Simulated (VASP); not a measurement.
Runs of VASP 6.6.1 on GaP. The structure is that of space group F-43m (No. 216), or close to it. The cells are those of the table. 

```csv
cell,smearing,gap on the mesh (eV),pressure (GPa)
"a = 3.831, b = 3.831, c = 3.876 Å, angles 59.6, 59.6, 59.7°, 2 atoms",gaussian 0.01 eV,1.73,1.3
"a = 3.831, b = 3.831, c = 3.875 Å, angles 59.6, 59.6, 59.7°, 2 atoms",gaussian 0.02 eV,1.73,1.3
"a = 3.831, b = 3.831, c = 3.878 Å, angles 59.6, 59.6, 59.7°, 2 atoms",gaussian 0.02 eV,1.72,(a)
"a = 3.831, b = 3.831, c = 3.876 Å, angles 59.6, 59.6, 59.7°, 2 atoms",gaussian 0.02 eV,1.73,1.3
```

Alike in all rows: task single point; level r2SCAN; potentials or basis VASP PAW PBE potentials, release 64 (Ga_d, P); no spin polarisation; k mesh 8 × 8 × 8; cutoff (eV) 550.

Problem. Estimate the missing entries.

Solution. (a) 1.2.

Caveats: the PAW data sets were made with another functional, which shifts forces and pressure a little.

A k mesh can miss the band edges, and the runs leave out spin-orbit coupling on Ga.

Time and hardware: 4 timed runs behind this (r2SCAN single point; inputs of 2 atoms) took 2.3 to 2.4 min of wall time each, on one MPI rank of Intel Xeon Platinum 8559C (Emerald Rapids). Launch command: `mpirun -np 1 vasp_std > vasp.out`. The hosts were shared, so the times are rough.
